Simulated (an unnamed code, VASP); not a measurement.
**Sr: VASP beside the unnamed code**

```
CELL_PARAMETERS angstrom
0.00000 4.02633 4.02633
4.02633 0.00000 4.02633
4.02633 4.02633 0.00000
ATOMIC_POSITIONS crystal
Sr 0.50000 0.50000 0.50000
Sr 0.75000 0.75000 0.75000
```

Alike in both runs: task relaxation of cell and atoms; functional PBEsol; k mesh 12 × 12 × 12; occupations gaussian, width 0.1 eV; no spin polarisation.

|  | VASP | unnamed code |
| --- | --- | --- |
| version | VASP 6.6.1 | unnamed code |
| potentials or method | VASP PAW PBE potentials, release 64 (Sr_sv), cutoff 600 eV | scalar-relativistic, plane waves, PAW |
| valence electrons in the cell | 20 | 20 |

|  | VASP | unnamed code | unnamed code less VASP |
| --- | --- | --- | --- |
| gap on the k mesh at the Fermi level, each at its own relaxed structure (eV) | none | none | - |
| relaxed volume (Å³/atom) | 103.58 | 103.02 | -0.559 |
| relaxed length of the cell vector where the two differ most in proportion (Å) | 6.642 | 6.630 | -0.0120 |

VASP's potentials were made for PBE, not for PBEsol. A gap of «none» marks a metal or a gap that the smearing closes.

Noted on VASP's run: the volume moved by over 15 %.
